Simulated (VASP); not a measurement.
# GaAs (R3m) in VASP: a series of runs

Runs on GaAs. Level: PBE. Tasks: single point, relaxation of the atoms.

All numbers are computed with VASP 6.6.1; they aren't measurements. Logs are shortened: lines on timing, memory, paths and dates and some standing lists are left out, and cuts for length are marked.

## Step 1: The cell of the first run

The structure is trigonal, space group R3m (No. 160). The conventional cell has a = 4.033 Å, b = 4.033 Å, c = 10.009 Å, α = 90.00°, β = 90.00°, γ = 120.00°. Within 3.3 Å of Ga (site symmetry 3m) lie 4 As at 2.48 to 2.49 Å. As (site symmetry 3m) has 4 Ga at 2.48 to 2.49 Å within 3.3 Å.

## Step 2: Single point, PBE

Contents of INCAR:

```
  PREC = Accurate
  ENCUT = 520
  EDIFF = 1E-6
  ISMEAR = 0
  SIGMA = 0.01
  LREAL = F
  LASPH = T
  NELM = 100
  ALGO = Normal
  ISIF = 2
  LWAVE = F
  LCHARG = F
  GGA = PE
  NBANDS = 16
```

Contents of KPOINTS:

```
Automatic mesh
0
Gamma
  8 8 8
```

Contents of POSCAR:

```
GaAs
1.0
    0.0251244442      2.8767488887      2.8767488887
    2.8767488887      0.0251244442      2.8767488887
    2.8767488887      2.8767488887      0.0251244442
Ga As
1 1
Direct
    0.0005502314      0.0005502314      0.0005502314
    0.2494497686      0.2494497686      0.2494497686
```

Potentials or basis: VASP PAW PBE potentials, release 64 (Ga_d, As).

Launch:

```
cat potpaw_PBE.64/Ga_d/POTCAR potpaw_PBE.64/As/POTCAR > POTCAR
mpirun -np 1 vasp_std > vasp.out
```

OUTCAR:

```text
PREC = Accurate
   ENCUT = 520
   EDIFF = 1E-6
   ISMEAR = 0
   LREAL = F
   LASPH = T
   NELM = 100
   ISIF = 2
   GGA = PE

 ion  position               nearest neighbor table
   1  0.001  0.001  0.001-   2 2.48   2 2.48   2 2.48   2 2.49
   2  0.249  0.249  0.249-   1 2.48   1 2.48   1 2.48   1 2.49

  LATTYP: Found a trigonal (rhomboedric) cell.
 ALAT       =     4.0684148725
 COS(alpha) =     0.5087142230

  Lattice vectors:

 A1 = (   0.0251244442,   2.8767488887,   2.8767488887)
 A2 = (   2.8767488887,   0.0251244442,   2.8767488887)
 A3 = (   2.8767488887,   2.8767488887,   0.0251244442)

Analysis of symmetry for initial positions (statically):
=====================================================================
 Subroutine PRICEL returns:
 Original cell was already a primitive cell.

 Routine SETGRP: Setting up the symmetry group for a
 trigonal (rhombohedral) supercell.

 Subroutine GETGRP returns: Found  6 space group operations
 (whereof  6 operations were pure point group operations)
 out of a pool of 12 trial point group operations.

The static configuration has the point symmetry C_3v.

Analysis of symmetry for dynamics (positions and initial velocities):
=====================================================================
 Subroutine PRICEL returns:
 Original cell was already a primitive cell.

 Routine SETGRP: Setting up the symmetry group for a
 trigonal (rhombohedral) supercell.

 Subroutine GETGRP returns: Found  6 space group operations
 (whereof  6 operations were pure point group operations)
 out of a pool of 12 trial point group operations.

The dynamic configuration has the point symmetry C_3v.

 Subroutine INISYM returns: Found  6 space group operations
 (whereof  6 operations are pure point group operations),
 and found     1 'primitive' translations

----------------------------------------------------------------------------------------

                                     Primitive cell

  volume of cell :      46.9904

  direct lattice vectors                    reciprocal lattice vectors
     0.025124444  2.876748889  2.876748889    -0.176100999  0.174576315  0.174576315
     2.876748889  0.025124444  2.876748889     0.174576315 -0.176100999  0.174576315
     2.876748889  2.876748889  0.025124444     0.174576315  0.174576315 -0.176100999

  length of vectors
     4.068414873  4.068414873  4.068414873     0.303257879  0.303257879  0.303257879

  position of ions in fractional coordinates (direct lattice)
     0.000550231  0.000550231  0.000550231
     0.249449769  0.249449769  0.249449769

  ion indices of the primitive-cell ions
   primitive index   ion index
                 1           1
                 2           2

----------------------------------------------------------------------------------------

 KPOINTS: Automatic mesh

Automatic generation of k-mesh.
 Grid dimensions read from file:
 generate k-points for:    8    8    8

 Generating k-lattice:

  Cartesian coordinates                     Fractional coordinates (reciprocal lattice)
    -0.022012625  0.021822039  0.021822039     0.125000000  0.000000000  0.000000000
     0.021822039 -0.022012625  0.021822039     0.000000000  0.125000000  0.000000000
     0.021822039  0.021822039 -0.022012625     0.000000000  0.000000000  0.125000000

  Length of vectors
     0.037907235  0.037907235  0.037907235

  Shift w.r.t. Gamma in fractional coordinates (k-lattice)
     0.000000000  0.000000000  0.000000000

 Subroutine IBZKPT returns following result:
 ===========================================

 Found     65 irreducible k-points:

 Following reciprocal coordinates:
            Coordinates               Weight
  0.000000  0.000000  0.000000      1.000000
  0.125000  0.000000  0.000000      6.000000
  0.250000  0.000000  0.000000      6.000000
  0.375000 -0.000000 -0.000000      6.000000
  0.500000  0.000000  0.000000      3.000000
  0.125000  0.125000 -0.000000      6.000000
[... 16 lines left out ...]
  0.250000  0.125000  0.125000      6.000000
  0.375000  0.125000  0.125000      6.000000
 [... further k-points ...]
   k-points           NKPTS =     65   k-points in BZ     NKDIM =     65   number of bands    NBANDS=     16
   number of dos      NEDOS =    301   number of ions     NIONS =      2
   total plane-waves  NPLWV =  27000
   dimension x,y,z NGX =    30 NGY =   30 NGZ =   30
   dimension x,y,z NGXF=    60 NGYF=   60 NGZF=   60
   ions per type =               1   1
   NGX,Y,Z   is equivalent  to a cutoff of  12.26, 12.26, 12.26 a.u.
   NGXF,Y,Z  is equivalent  to a cutoff of  24.52, 24.52, 24.52 a.u.
 SYSTEM =  unknown system
   PREC   = accura    normal or accurate (medium, high low for compatibility)
   ISTART =      0    job   : 0-new  1-cont  2-samecut
   ICHARG =      2    charge: 1-file 2-atom 10-const
   ISPIN  =      1    spin polarized calculation?
   LNONCOLLINEAR =      F non collinear calculations
   LSORBIT =      F    spin-orbit coupling
   LASPH  =      T    aspherical Exc in radial PAW
   ENCUT  =  520.0 eV  38.22 Ry    6.18 a.u.   7.56  7.56  7.56*2*pi/ulx,y,z
   NELM   =    100;   NELMIN=  2; NELMDL= -5     # of ELM steps
   EDIFF  = 0.1E-05   stopping-criterion for ELM
   LREAL  =      F    real-space projection
   EDIFFG = 0.1E-04   stopping-criterion for IOM
   NSW    =      0    number of steps for IOM
   IBRION =     -1    ionic relax: 0-MD 1-quasi-New 2-CG
   NFREE  =      0    steps in history (QN), initial steepest desc. (CG)
   ISIF   =      2    stress and relaxation
   ISYM   =      2    0-nonsym 1-usesym 2-fastsym
   POTIM  = 0.5000    time-step for ionic-motion
   TEBEG  =    0.0;   TEEND  =   0.0 temperature during run
   PSTRESS=    0.0 pullay stress
   NELECT =      18.0000    total number of electrons
   NUPDOWN=      -1.0000    fix difference up-down
   EMIN   =  10.00;   EMAX   =-10.00  energy-range for DOS
   EFERMI =   0.00;   METHOD = LEGACY
   ISMEAR =     0;   SIGMA  =   0.01  broadening in eV -4-tet -1-fermi 0-gaus
   EFERMI_NEDOS =   21; number of points for ismear=-14 and -15
   IALGO  =     38    algorithm
   IMIX   =      4    mixing-type and parameters
     AMIX     =   0.40;   BMIX     =  1.00
     AMIX_MAG =   1.60;   BMIX_MAG =  1.00
  volume/ion in A,a.u.               =      23.50       158.55
  Fermi-wavevector in a.u.,A,eV,Ry     =   1.188948  2.246785 19.233143  1.413596
  Thomas-Fermi vector in A             =   2.325066
   LORBIT       =      0    0 simple, 1 ext, 2 COOP (PROOUT), +10 PAW based schemes
   GGA     = PE    functional components
   LHFCALC =     F    Hartree Fock is set to
   AEXX    =    0.0000 exact exchange contribution
   IVDW    =     0    specifies the selected vdW correction
   LEPSILON=     F    determine dielectric tensor
   LRPA    =     F    only Hartree local field effects (RPA)
 non-spin polarized calculation
 Gauss-broadening in eV      SIGMA  =   0.01
  energy-cutoff  :      520.00
  volume of cell :       46.99
 maximum number of plane-waves:      1286
   NGX = 15   NGY = 15   NGZ = 15

 number of electron      17.9999987 magnetization

 Free energy of the ion-electron system (eV)
  ---------------------------------------------------
  ext. energy  EPLUGINS =         0.00000000
  ---------------------------------------------------
  free energy    TOTEN  =        -8.26835966 eV

  energy without entropy =       -8.26835966  energy(sigma->0) =       -8.26835966

 E-fermi :   3.7223     XC(G=0):  -9.4118

 val. band max:        3.6030416733   @ k =   0.0000   0.0000   0.0000
 cond. band min:       3.7981153527   @ k =   0.0000   0.0000   0.0000
 fundamental gap:      0.1950736794
 Fermi energy:         3.7222524528

 k-point     1 :       0.0000    0.0000    0.0000
  band No.  band energies     occupation
      1     -11.1719      2.00000
      2     -11.1719      2.00000
      3     -11.1717      2.00000
      4     -11.1019      2.00000
      5     -11.1019      2.00000
      6      -8.8787      2.00000
[... 8 lines left out ...]
     15      13.5973      0.00000
     16      13.5973      0.00000

 k-point     2 :       0.1250    0.0000    0.0000
  band No.  band energies     occupation
      1     -11.1832      2.00000
      2     -11.1688      2.00000
      3     -11.1686      2.00000
      4     -11.1022      2.00000
      5     -11.1020      2.00000
      6      -8.7052      2.00000
[... 8 lines left out ...]
     15      12.7418      0.00000
     16      12.8007      0.00000

 k-point     3 :       0.2500    0.0000    0.0000
  band No.  band energies     occupation
      1     -11.2083      2.00000
      2     -11.1621      2.00000
      3     -11.1618      2.00000
      4     -11.1019      2.00000
      5     -11.1013      2.00000
      6      -8.2212      2.00000
[... 8 lines left out ...]
     15      12.4824      0.00000
     16      12.5989      0.00000

 k-point     4 :       0.3750   -0.0000   -0.0000
  band No.  band energies     occupation
      1     -11.2313      2.00000
      2     -11.1567      2.00000
      3     -11.1563      2.00000
      4     -11.1003      2.00000
      5     -11.0991      2.00000
      6      -7.5777      2.00000
[... 8 lines left out ...]
     15      13.5531      0.00000
     16      13.7535      0.00000
[... 324 lines left out ...]
 k-point    22 :       0.1250    0.1250    0.1250
  band No.  band energies     occupation
      1     -11.1822      2.00000
      2     -11.1690      2.00000
      3     -11.1690      2.00000
      4     -11.1021      2.00000
      5     -11.1021      2.00000
      6      -8.7108      2.00000
[... 8 lines left out ...]
     15      12.8143      0.00000
     16      12.8143      0.00000

 k-point    23 :       0.2500    0.1250    0.1250
  band No.  band energies     occupation
      1     -11.1983      2.00000
      2     -11.1654      2.00000
      3     -11.1624      2.00000
      4     -11.1037      2.00000
      5     -11.1008      2.00000
      6      -8.4360      2.00000
[... 8 lines left out ...]
     15      12.6895      0.00000
     16      13.1147      0.00000

 k-point    24 :       0.3750    0.1250    0.1250
  band No.  band energies     occupation
      1     -11.2212      2.00000
      2     -11.1583      2.00000
      3     -11.1562      2.00000
      4     -11.1033      2.00000
      5     -11.1002      2.00000
      6      -7.8875      2.00000
[... 8 lines left out ...]
     15      13.0858      0.00000
     16      14.3841      0.00000

 [... further k-points ...]
[... 5 lines left out ...]
  --------------------------------------------------------------------------------------
  -------------------------------------------------------------------------------------
  Total        0.2031178      0.2031178      0.2031178     -0.1343228     -0.1343228     -0.1343228
  in kB        6.9254769      6.9254769      6.9254769     -4.5798526     -4.5798526     -4.5798526
  external PRESSURE =       6.9254769 kB  Pullay stress =       0.0000000 kB

 VOLUME and BASIS-vectors are now :
 -----------------------------------------------------------------------------
  energy-cutoff  :      520.00
  volume of cell :       46.99
      direct lattice vectors                 reciprocal lattice vectors
     0.025124444  2.876748889  2.876748889    -0.176100999  0.174576315  0.174576315
     2.876748889  0.025124444  2.876748889     0.174576315 -0.176100999  0.174576315
     2.876748889  2.876748889  0.025124444     0.174576315  0.174576315 -0.176100999

 POSITION                                       TOTAL-FORCE (eV/Angst)
 -----------------------------------------------------------------------------------
      0.00318      0.00318      0.00318         0.000388      0.000388      0.000388
      1.44148      1.44148      1.44148        -0.000388     -0.000388     -0.000388
 -----------------------------------------------------------------------------------
    total drift:                                0.000178      0.000178      0.000178

  FREE ENERGIE OF THE ION-ELECTRON SYSTEM (eV)
  ---------------------------------------------------
  free  energy   TOTEN  =        -8.2683596555 eV

  energy  without entropy=       -8.2683596555  energy(sigma->0) =       -8.26835966
```

Run time: 46 s. Hardware: 1 thread of AMD EPYC 7R13 (Zen 3), shared host; peak memory 0.17 GiB.

Results:

| Quantity | Value |
| --- | --- |
| Free energy | -8.2684 eV |
| Pressure | 0.7 GPa |
| Band gap on the k mesh | 0.20 eV, direct |

Stress tensor (GPa, compression positive):
```
 0.69 -0.46 -0.46
-0.46  0.69 -0.46
-0.46 -0.46  0.69
```

## Step 3: Relaxation of the atoms, PBE

Contents of INCAR:

```
SYSTEM = GaAs
PREC     = Accurate       ! precision mode
ENCUT    = 520            ! plane-wave cutoff, eV
EDIFF    = 1E-6           ! SCF threshold, eV
ISMEAR   = 0              ! smearing method
SIGMA    = 0.01           ! smearing width, eV
LREAL    = .False.        ! projectors in reciprocal space
LASPH    = .True.         ! aspherical terms in the spheres
NELM     = 80             ! most SCF steps
ALGO     = Normal         ! electronic algorithm
ISIF     = 2              ! what is computed and relaxed
LWAVE    = .False.        ! write WAVECAR
LCHARG   = .False.        ! write CHGCAR
GGA      = PE             ! functional
IBRION   = 2              ! ionic algorithm
NSW      = 80             ! ionic steps
EDIFFG   = -0.001         ! ionic threshold
```

Contents of KPOINTS:

```
Automatic mesh
0
Gamma
  8 8 8
  0 0 0
```

Contents of POSCAR:

```
GaAs
1.0
    0.0251244442      2.8767488887      2.8767488887
    2.8767488887      0.0251244442      2.8767488887
    2.8767488887      2.8767488887      0.0251244442
Ga As
1 1
Direct
    0.0000000000      0.0000000000      0.0000000000
    0.2500000000      0.2500000000      0.2500000000
```

Potentials or basis: VASP PAW PBE potentials, release 64 (Ga_d, As).

Launch:

```
cat potpaw_PBE.64/Ga_d/POTCAR potpaw_PBE.64/As/POTCAR > POTCAR
mpirun -np 1 vasp_std > vasp.out
```

Run time: 58 s. Hardware: 1 thread of AMD EPYC 7R13 (Zen 3), shared host; peak memory 0.16 GiB.

It converged, with:

```yaml
Free_energy: -8.2684 eV
Energy_gained_by_relaxing: 0.3 meV/atom
Ionic_steps: 3
Pressure_after_relaxing: 0.7 GPa
Band_gap_on_the_k_mesh: 0.20 eV, direct
```

Stress tensor (GPa, compression positive):
```
 0.71 -0.46 -0.46
-0.46  0.71 -0.46
-0.46 -0.46  0.71
```

Step by step:
| step | energy change (eV) | largest force (eV/Å) | pressure (GPa) |
| --- | --- | --- | --- |
| 1 | 0.0000 | 0.0926 | 0.71 |
| 2 | -0.0005 | 0.0180 | 0.69 |
| 3 | -0.0005 | 0.0003 | 0.71 |

Final structure:
```yaml
crystal:
  lattice:
    - [0.02512, 2.87675, 2.87675]
    - [2.87675, 0.02512, 2.87675]
    - [2.87675, 2.87675, 0.02512]
  atoms:
    - { symbol: Ga, position: [0.00055, 0.00055, 0.00055] }
    - { symbol: As, position: [0.24945, 0.24945, 0.24945] }
```

Levels at points of the mesh, in eV from the valence-band top:
```tsv
k point	band 5	band 6	band 7	band 8	band 9	band 10	band 11	band 12	band 13
(0.00, 0.00, 0.00)	-14.71	-12.48	-0.10	0.00	0.00	0.20	3.60	3.73	3.73
(0.50, 0.00, 0.00)	-14.70	-10.82	-6.46	-1.16	-1.11	0.82	4.54	4.60	7.66
(0.50, 0.50, 0.00)	-14.69	-10.15	-6.67	-2.62	-2.53	1.48	1.67	9.80	9.82
(0.50, 0.50, 0.50)	-14.70	-10.88	-6.48	-1.05	-1.05	0.98	4.65	4.65	7.74
```
